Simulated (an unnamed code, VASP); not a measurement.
## MoS in VASP and in the unnamed code

```
Mo S
1.0
     0.00000    2.41488    2.41488
     2.41488    0.00000    2.41488
     2.41488    2.41488    0.00000
Mo S
1 1
Cartesian
  0.0000 0.0000 0.0000
  2.4149 2.4149 2.4149
```

Alike in both runs: task relaxation of cell and atoms; functional PBE; k mesh 8 × 8 × 8; occupations gaussian, width 0.1 eV; collinear spin; Hubbard terms Mo d U = 4.38 eV.

|  | VASP | unnamed code |
| --- | --- | --- |
| version | VASP 6.6.1 | unnamed code |
| potentials or method | VASP PAW PBE potentials, release 64 (Mo_sv, S), cutoff 600 eV | scalar-relativistic, plane waves, PAW |
| valence electrons in the cell | 20 | 20 |

The unnamed code gave:

| Quantity | Value |
| --- | --- |
| gap on the k mesh at the Fermi level, each at its own relaxed structure (eV) | none |
| net moment per atom (μB) | 2.00 |
| size of the moment on the site where the two differ most (μB) | 3.20 |
| relaxed volume (Å³/atom) | 20.43 |
| relaxed cell length with the largest relative difference (Å) | 3.866 |

Problem. Which values does VASP return?

Solution. gap on the k mesh at the Fermi level, each at its own relaxed structure (eV): none; net moment per atom (μB): 1.86; size of the moment on the site where the two differ most (μB): 3.38; relaxed volume (Å³/atom): 19.37; relaxed cell length with the largest relative difference (Å): 3.798.

The net moments are unlike, so the other rows may belong to different states. Site moments also hang on the region over which each program counts them. The programs project onto different local orbitals, so the same U acts differently, and such runs can settle in different states. A gap of «none» marks a metal or a gap that the smearing closes. The unnamed code's warnings: filled band counts differ across k points.

Noted on VASP's run: the volume moved by over 15 %.

How long it took:

|  | VASP | unnamed code |
| --- | --- | --- |
| wall time | not given | 17 s |
| run on | 1 core | 1 thread |
| processor | Intel Xeon 8259CL | Intel Xeon Platinum 8375C (Ice Lake) |
| launch command | `mpirun -np 1 vasp_std > vasp.out` | `dft run input.yaml --threads 1 --pin off --max-ram 2560MiB --backend cpu --events-out ev --progress --plain --runs-dir out` |

Each time is that of a single run on a host shared with other jobs, which can slow it. The unnamed code's time covers its whole relaxation, of 6 steps. The unnamed code was a development build. These times show the scale of the cost.
